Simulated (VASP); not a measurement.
# CoSi2 in VASP: a series of runs, part 2 of 2

VASP 6.6.1.

### Step 4. Single point, PBEsol

This run uses another cell than the first one: it holds 18 atoms, not 12.

Contents of INCAR:

```
SYSTEM = CoSi2
PREC     = Accurate       ! precision mode
ENCUT    = 520            ! plane-wave cutoff, eV
EDIFF    = 1E-6           ! SCF threshold, eV
ISMEAR   = 0              ! smearing method
SIGMA    = 0.1            ! smearing width, eV
LREAL    = Auto         
LASPH    = .True.         ! aspherical terms in the spheres
NELM     = 60             ! most SCF steps
ALGO     = Normal         ! electronic algorithm
ISIF     = 2              ! what is computed and relaxed
LWAVE    = .False.        ! write WAVECAR
LCHARG   = .False.        ! write CHGCAR
LDIPOL   = .True.       
IDIPOL   = 3            
DIPOL    = 0.5 0.5 0.500
GGA      = PS             ! functional
NBANDS   = 66             ! bands
```

Contents of KPOINTS:

```
Automatic mesh
0
Gamma
  9 7 1
  0 0 0
```

Contents of POSCAR:

```
CoSi2
1.0
    3.7565103887      0.0000000000      0.0000000000
    0.0000000000      5.3125079389      0.0000000000
    0.0000000000      0.0000000000     24.3912759718
Co Si
6 12
Direct
    0.5000000000      0.5000000000      0.3074869887
    0.0000000000      0.0000000000      0.3844921932
    0.5000000000      0.5000000000      0.4614973977
    0.0000000000      0.0000000000      0.5385026023
    0.5000000000      0.5000000000      0.6155078068
    0.0000000000      0.0000000000      0.6925130113
    0.0000000000      0.7500000000      0.3074869887
    0.0000000000      0.2500000000      0.3074869887
    0.5000000000      0.2500000000      0.3844921932
    0.5000000000      0.7500000000      0.3844921932
    0.0000000000      0.7500000000      0.4614973977
    0.0000000000      0.2500000000      0.4614973977
    0.5000000000      0.2500000000      0.5385026023
    0.5000000000      0.7500000000      0.5385026023
    0.0000000000      0.7500000000      0.6155078068
    0.0000000000      0.2500000000      0.6155078068
    0.5000000000      0.2500000000      0.6925130113
    0.5000000000      0.7500000000      0.6925130113
```

Potentials or basis: VASP PAW PBE potentials, release 64 (Co, Si).

Started as:

```console
> cat potpaw_PBE.64/Co/POTCAR potpaw_PBE.64/Si/POTCAR > POTCAR
> mpirun -np 1 vasp_std > vasp.out
```

OUTCAR:

```text
SYSTEM = CoSi2
   PREC = Accurate
   ENCUT = 520
   EDIFF = 1E-6
   ISMEAR = 0
   LREAL = Auto
   LASPH = .True.
   NELM = 60
   ISIF = 2
   GGA = PS

 ion  position               nearest neighbor table
   1  0.500  0.500  0.307-   9 2.30  10 2.30   7 2.30   8 2.30   7 2.30   8 2.30
   2  0.000  0.000  0.384-  11 2.30  12 2.30   7 2.30   8 2.30   9 2.30  10 2.30   9 2.30  10 2.30

   3  0.500  0.500  0.461-   9 2.30  10 2.30  11 2.30  12 2.30  11 2.30  12 2.30  13 2.30  14 2.30

   4  0.000  0.000  0.539-  15 2.30  16 2.30  13 2.30  14 2.30  13 2.30  14 2.30  11 2.30  12 2.30

   5  0.500  0.500  0.616-  13 2.30  14 2.30  17 2.30  18 2.30  15 2.30  16 2.30  15 2.30  16 2.30

   6  0.000  0.000  0.693-  15 2.30  16 2.30  17 2.30  18 2.30  17 2.30  18 2.30
   7  0.000  0.750  0.307-   2 2.30   1 2.30   1 2.30  10 2.66  10 2.66   8 2.66   8 2.66
   8  0.000  0.250  0.307-   2 2.30   1 2.30   1 2.30   9 2.66   9 2.66   7 2.66   7 2.66
   9  0.500  0.250  0.384-   3 2.30   1 2.30   2 2.30   2 2.30  12 2.66  12 2.66   8 2.66   8 2.66
                            10 2.66  10 2.66
  10  0.500  0.750  0.384-   3 2.30   1 2.30   2 2.30   2 2.30  11 2.66  11 2.66   7 2.66   7 2.66
                             9 2.66   9 2.66
  11  0.000  0.750  0.461-   2 2.30   3 2.30   3 2.30   4 2.30  10 2.66  10 2.66  12 2.66  12 2.66
                            14 2.66  14 2.66
  12  0.000  0.250  0.461-   2 2.30   3 2.30   3 2.30   4 2.30   9 2.66   9 2.66  11 2.66  11 2.66
                            13 2.66  13 2.66
  13  0.500  0.250  0.539-   5 2.30   4 2.30   4 2.30   3 2.30  16 2.66  16 2.66  14 2.66  14 2.66
                            12 2.66  12 2.66
  14  0.500  0.750  0.539-   5 2.30   4 2.30   4 2.30   3 2.30  15 2.66  15 2.66  13 2.66  13 2.66
                            11 2.66  11 2.66
  15  0.000  0.750  0.616-   4 2.30   6 2.30   5 2.30   5 2.30  14 2.66  14 2.66  18 2.66  18 2.66
                            16 2.66  16 2.66
  16  0.000  0.250  0.616-   4 2.30   6 2.30   5 2.30   5 2.30  13 2.66  13 2.66  17 2.66  17 2.66
                            15 2.66  15 2.66
  17  0.500  0.250  0.693-   5 2.30   6 2.30   6 2.30  16 2.66  16 2.66  18 2.66  18 2.66
  18  0.500  0.750  0.693-   5 2.30   6 2.30   6 2.30  15 2.66  15 2.66  17 2.66  17 2.66

  LATTYP: Found a simple orthorhombic cell.
 ALAT       =     3.7565103887
 B/A-ratio  =     1.4142135624
 C/A-ratio  =     6.4930676207

[... 201 lines left out ...]

 number of electron     101.9999972 magnetization

 dipolmoment           0.000000      0.000000      0.000000 electrons x Angstroem

 Free energy of the ion-electron system (eV)
  ---------------------------------------------------
  ext. energy  EPLUGINS =         0.00000000
  ---------------------------------------------------
  free energy    TOTEN  =      -120.93459877 eV

  energy without entropy =     -120.89112195  energy(sigma->0) =     -120.91286036

 E-fermi :   2.1306     XC(G=0):  -6.3246

 val. band max:        2.0936893814   @ k =   0.3333   0.1429   0.0000
 cond. band min:       2.1329211214   @ k =   0.2222   0.2857   0.0000
 fundamental gap:      0.0392317400
 Fermi energy:         2.1305655386

 k-point     1 :       0.0000    0.0000    0.0000
  band No.  band energies     occupation
      1     -10.9180      2.00000
      2     -10.1579      2.00000
      3      -8.9851      2.00000
      4      -7.5014      2.00000
      5      -6.7762      2.00000
      6      -6.1553      2.00000
[... 1309 lines left out ...]
     62       5.2248      0.00000
     63       5.6309      0.00000
 [bands above 63 left out]

------------------------ aborting loop because EDIFF is reached ----------------------------------------

 vacuum level on the upper side and lower side of the slab       (xc-potential included)        -0.007        -0.007

  FORCE on cell =-STRESS in cart. coord.  units (eV):
  Direction    XX          YY          ZZ          XY          YZ          ZX
  --------------------------------------------------------------------------------------
  -------------------------------------------------------------------------------------
  Total       -5.8742661     -4.2165830     -2.4614662      0.0000000      0.0000000      0.0000000
  in kB      -19.3350587    -13.8788194     -8.1018791      0.0000000      0.0000000      0.0000000
  external PRESSURE =     -13.7719191 kB  Pullay stress =       0.0000000 kB

 VOLUME and BASIS-vectors are now :
 -----------------------------------------------------------------------------
  energy-cutoff  :      520.00
  volume of cell :      486.76
      direct lattice vectors                 reciprocal lattice vectors
     3.756510389  0.000000000  0.000000000     0.266204508  0.000000000  0.000000000
     0.000000000  5.312507939  0.000000000     0.000000000  0.188235013  0.000000000
     0.000000000  0.000000000 24.391275972     0.000000000  0.000000000  0.040998265

 POSITION                                       TOTAL-FORCE (eV/Angst)
 -----------------------------------------------------------------------------------
      1.87826      2.65625      7.50000        -0.000000      0.000000     -0.122085
      0.00000      0.00000      9.37826        -0.000000      0.000000      0.049320
      1.87826      2.65625     11.25651        -0.000000      0.000000      0.030117
      0.00000      0.00000     13.13477        -0.000000      0.000000     -0.030117
      1.87826      2.65625     15.01302        -0.000000      0.000000     -0.049320
      0.00000      0.00000     16.89128        -0.000000      0.000000      0.122085
[... 10 lines left out ...]
      1.87826      1.32813     16.89128        -0.000000      0.031026     -0.351311
      1.87826      3.98438     16.89128        -0.000000     -0.031026     -0.351311
 -----------------------------------------------------------------------------------
    total drift:                                0.000000     -0.000000      0.000000

  FREE ENERGIE OF THE ION-ELECTRON SYSTEM (eV)
  ---------------------------------------------------
  free  energy   TOTEN  =      -120.9345987669 eV

  energy  without entropy=     -120.8911219498  energy(sigma->0) =     -120.91286036

 vacuum level on the upper side and lower side of the slab         7.111         7.111
```

OSZICAR:

```text
N       E                     dE             d eps       ncg     rms          rms(c)
DAV:   1     0.743919135982E+03    0.74392E+03   -0.40014E+04  2640   0.137E+03
DAV:   2    -0.523604356122E+02   -0.79628E+03   -0.76363E+03  2832   0.331E+02
DAV:   3    -0.128597710515E+03   -0.76237E+02   -0.73522E+02  3086   0.134E+02
DAV:   4    -0.132406455489E+03   -0.38087E+01   -0.37740E+01  3550   0.286E+01
[... 31 lines left out ...]
DAV:  36    -0.120934606889E+03   -0.30708E-05   -0.12992E-06  1868   0.766E-03    0.444E-02
DAV:  37    -0.120934603609E+03    0.32801E-05   -0.95584E-07  1788   0.893E-03    0.344E-02
DAV:  38    -0.120934601699E+03    0.19102E-05   -0.13462E-06  1726   0.568E-03    0.273E-02
DAV:  39    -0.120934599496E+03    0.22026E-05   -0.19865E-06  1900   0.609E-03    0.143E-02
DAV:  40    -0.120934598767E+03    0.72952E-06   -0.16159E-06  1692   0.555E-03
   1 F= -.12093460E+03 E0= -.12091286E+03  d E =-.434768E-01
```

Wall time 31 min (1 thread of Intel Xeon Platinum 8488C (Sapphire Rapids), shared host); peak memory 0.7 GiB.

What came out:

```
Free energy            : -120.9346 eV
Largest force          : 0.353 eV/Å
Band gap on the k mesh : zero (bands 51 and 52 overlap by 1.37 eV)
```

Forces in eV/Å, atoms in the order of the input:
```
Co   0.000  0.000 -0.122
Co   0.000  0.000  0.049
Co   0.000  0.000  0.030
Co   0.000  0.000 -0.030
Co   0.000  0.000 -0.049
Co   0.000  0.000  0.122
Si   0.000  0.031  0.351
Si   0.000 -0.031  0.351
Si   0.000  0.118 -0.316
Si   0.000 -0.118 -0.316
Si   0.000 -0.056  0.038
Si   0.000  0.056  0.038
Si   0.000 -0.056 -0.038
Si   0.000  0.056 -0.038
Si   0.000  0.118  0.316
Si   0.000 -0.118  0.316
Si   0.000  0.031 -0.351
Si   0.000 -0.031 -0.351
```

Levels at points of the mesh, in eV from the Fermi level:
| k point | band 47 | band 48 | band 49 | band 50 | band 51 | band 52 | band 53 | band 54 |
| --- | --- | --- | --- | --- | --- | --- | --- | --- |
| (0.00, 0.00, 0.00) | -0.87 | -0.14 | -0.13 | 0.19 | 0.86 | 1.02 | 1.92 | 2.10 |

Caveat: the PAW data sets were made with another functional, which shifts forces and pressure a little; the run has no spin polarisation.

### Step 5. Single point, PBEsol

This run uses another cell than the first one: it holds 18 atoms, not 12.

Contents of INCAR:

```
ALGO = Fast ; DIPOL = 0.5 0.5 0.500
EDIFF = 1E-7 ; ENCUT = 520
GGA = PS ; IDIPOL = 3
ISIF = 2 ; ISMEAR = 0
LASPH = True ; LCHARG = False
LDIPOL = True ; LREAL = Auto
LWAVE = False ; NBANDS = 66
NELM = 60 ; PREC = Accurate
SIGMA = 0.1
```

Contents of KPOINTS:

```
k-points
0
Gamma
  9 7 1
```

Contents of POSCAR:

```
CoSi2
1.0
    3.7565103887      0.0000000000      0.0000000000
    0.0000000000      5.3125079389      0.0000000000
    0.0000000000      0.0000000000     24.3912759718
Co Si
6 12
Direct
    0.5000000000      0.5000000000      0.3070980835
    0.0000000000      0.0000000000      0.3854026803
    0.5000000000      0.5000000000      0.4612022560
    0.0000000000      0.0000000000      0.5387977470
    0.5000000000      0.5000000000      0.6145973065
    0.0000000000      0.0000000000      0.6929019119
    0.0000000000      0.7473744606      0.3104569857
    0.0000000000      0.2526255394      0.3104569857
    0.5000000000      0.2515188090      0.3839254959
    0.5000000000      0.7484811910      0.3839254959
    0.0000000000      0.7484948834      0.4620736232
    0.0000000000      0.2515051166      0.4620736232
    0.5000000000      0.2484949709      0.5379263873
    0.5000000000      0.7515050291      0.5379263873
    0.0000000000      0.7515187979      0.6160745008
    0.0000000000      0.2484812021      0.6160745008
    0.5000000000      0.2473744304      0.6895430146
    0.5000000000      0.7526255696      0.6895430146
```

Potentials or basis: VASP PAW PBE potentials, release 64 (Co, Si).

Started as:

```console
> cat potpaw_PBE.64/Co/POTCAR potpaw_PBE.64/Si/POTCAR > POTCAR
> mpirun -np 1 vasp_std > vasp.out
```

OUTCAR:

```text
EDIFF = 1E-7
   ENCUT = 520
   GGA = PS
   ISIF = 2
   ISMEAR = 0
   LASPH = True
   LREAL = Auto
   NELM = 60
   PREC = Accurate

 ion  position               nearest neighbor table
   1  0.500  0.500  0.307-   9 2.29  10 2.29   7 2.29   8 2.29   7 2.29   8 2.29
   2  0.000  0.000  0.385-   7 2.27   8 2.27  11 2.30  12 2.30   9 2.31  10 2.31   9 2.31  10 2.31

   3  0.500  0.500  0.461-  11 2.30  12 2.30  11 2.30  12 2.30  13 2.30  14 2.30   9 2.30  10 2.30

   4  0.000  0.000  0.539-  13 2.30  14 2.30  13 2.30  14 2.30  11 2.30  12 2.30  15 2.30  16 2.30

   5  0.500  0.500  0.615-  17 2.27  18 2.27  13 2.30  14 2.30  15 2.31  16 2.31  15 2.31  16 2.31

   6  0.000  0.000  0.693-  15 2.29  16 2.29  17 2.29  18 2.29  17 2.29  18 2.29
   7  0.000  0.747  0.310-   2 2.27   1 2.29   1 2.29  10 2.60  10 2.60   8 2.63   8 2.68
   8  0.000  0.253  0.310-   2 2.27   1 2.29   1 2.29   9 2.60   9 2.60   7 2.63   7 2.68
   9  0.500  0.252  0.384-   1 2.29   3 2.30   2 2.31   2 2.31   8 2.60   8 2.60  10 2.64  10 2.67
                            12 2.68  12 2.68
  10  0.500  0.748  0.384-   1 2.29   3 2.30   2 2.31   2 2.31   7 2.60   7 2.60   9 2.64   9 2.67
                            11 2.68  11 2.68
  11  0.000  0.748  0.462-   3 2.30   3 2.30   2 2.30   4 2.30  14 2.64  14 2.64  12 2.64  12 2.67
                            10 2.68  10 2.68
  12  0.000  0.252  0.462-   3 2.30   3 2.30   2 2.30   4 2.30  13 2.64  13 2.64  11 2.64  11 2.67
[... 1559 lines left out ...]

 vacuum level on the upper side and lower side of the slab       (xc-potential included)        -0.066        -0.066

  FORCE on cell =-STRESS in cart. coord.  units (eV):
  Direction    XX          YY          ZZ          XY          YZ          ZX
  --------------------------------------------------------------------------------------
  -------------------------------------------------------------------------------------
  Total       -4.7478166     -2.2697711      0.2397816      0.0000000      0.0000000      0.0000000
  in kB      -15.6273669     -7.4709175      0.7892377      0.0000000      0.0000000      0.0000000
  external PRESSURE =      -7.4363489 kB  Pullay stress =       0.0000000 kB

 VOLUME and BASIS-vectors are now :
 -----------------------------------------------------------------------------
  energy-cutoff  :      520.00
  volume of cell :      486.76
      direct lattice vectors                 reciprocal lattice vectors
     3.756510389  0.000000000  0.000000000     0.266204508  0.000000000  0.000000000
     0.000000000  5.312507939  0.000000000     0.000000000  0.188235013  0.000000000
     0.000000000  0.000000000 24.391275972     0.000000000  0.000000000  0.040998265

 POSITION                                       TOTAL-FORCE (eV/Angst)
 -----------------------------------------------------------------------------------
      1.87826      2.65625      7.49051         0.000000      0.000000     -0.024173
      0.00000      0.00000      9.40046         0.000000      0.000000      0.015575
      1.87826      2.65625     11.24931         0.000000      0.000000      0.005154
      0.00000      0.00000     13.14196         0.000000      0.000000     -0.005154
      1.87826      2.65625     14.99081         0.000000      0.000000     -0.015575
      0.00000      0.00000     16.90076         0.000000      0.000000      0.024173
[... 10 lines left out ...]
      1.87826      1.31418     16.81883         0.000000      0.025286      0.010467
      1.87826      3.99833     16.81883         0.000000     -0.025286      0.010467
 -----------------------------------------------------------------------------------
    total drift:                                0.000000      0.000000      0.000040

  FREE ENERGIE OF THE ION-ELECTRON SYSTEM (eV)
  ---------------------------------------------------
  free  energy   TOTEN  =      -121.0015613096 eV

  energy  without entropy=     -120.9647653133  energy(sigma->0) =     -120.98316331

 vacuum level on the upper side and lower side of the slab         7.098         7.098
```

OSZICAR:

```text
N       E                     dE             d eps       ncg     rms          rms(c)
DAV:   1     0.747477399341E+03    0.74748E+03   -0.40066E+04  2640   0.137E+03
DAV:   2    -0.523502513050E+02   -0.79983E+03   -0.76684E+03  2840   0.331E+02
DAV:   3    -0.128954923911E+03   -0.76605E+02   -0.73982E+02  3084   0.134E+02
[... 22 lines left out ...]
RMM:  26    -0.121001554760E+03   -0.12412E-04   -0.14154E-06  2546   0.301E-03    0.939E-03
RMM:  27    -0.121001559714E+03   -0.49536E-05   -0.51007E-07  2351   0.245E-03    0.550E-03
RMM:  28    -0.121001560942E+03   -0.12283E-05   -0.15359E-07  2016   0.152E-03    0.363E-03
RMM:  29    -0.121001561299E+03   -0.35727E-06   -0.12077E-07  1855   0.183E-03    0.973E-04
RMM:  30    -0.121001561310E+03   -0.10222E-07   -0.34934E-08  1682   0.103E-03
   1 F= -.12100156E+03 E0= -.12098316E+03  d E =-.367960E-01
```

Run time: 37 min. Hardware: 1 thread of Oxide Virtual Turin-like, shared host; peak memory 0.67 GiB.

What came out:

```
Free energy            : -121.0016 eV
Largest force          : 0.027 eV/Å
Band gap on the k mesh : zero (bands 51 and 52 overlap by 1.35 eV)
```

Forces in eV/Å, atoms in the order of the input:
```
Co   0.000  0.000 -0.024
Co   0.000  0.000  0.016
Co   0.000  0.000  0.005
Co   0.000  0.000 -0.005
Co   0.000  0.000 -0.016
Co   0.000  0.000  0.024
Si   0.000  0.025 -0.010
Si   0.000 -0.025 -0.010
Si   0.000 -0.008  0.001
Si   0.000  0.008  0.001
Si   0.000 -0.004  0.000
Si   0.000  0.004  0.000
Si   0.000 -0.004  0.000
Si   0.000  0.004  0.000
Si   0.000 -0.008 -0.001
Si   0.000  0.008 -0.001
Si   0.000  0.025  0.010
Si   0.000 -0.025  0.010
```

Caveat: the PAW data sets were made with another functional, which shifts forces and pressure a little; the run has no spin polarisation.

### Step 6. The runs side by side

```csv
level,cell,k mesh,gap on the mesh (eV),largest force (eV/Å)
PBEsol+D4,"a = 3.757, b = 5.313, c = 22.635 Å, 12 atoms, atomic positions A",10 × 8 × 1,none,0.44
PBEsol+D4,"a = 3.757, b = 5.313, c = 22.635 Å, 12 atoms, atomic positions A",8 × 6 × 1,none,0.43
PBEsol,"a = 3.757, b = 5.313, c = 24.391 Å, 18 atoms, atomic positions B",9 × 7 × 1,none,0.35
PBEsol,"a = 3.757, b = 5.313, c = 24.391 Å, 18 atoms, atomic positions C",9 × 7 × 1,none,0.03
```

Alike in all rows: task single point; potentials or basis VASP PAW PBE potentials, release 64 (Co, Si); no spin polarisation; cutoff (eV) 520; smearing gaussian 0.1 eV.

Caveats: the PAW data sets were made with another functional, which shifts forces and pressure a little; the run has no spin polarisation.

Absolute energies hang on the potentials; compare differences alone.

The gap in the log of VASP goes by the Fermi energy; the results here count the filled bands.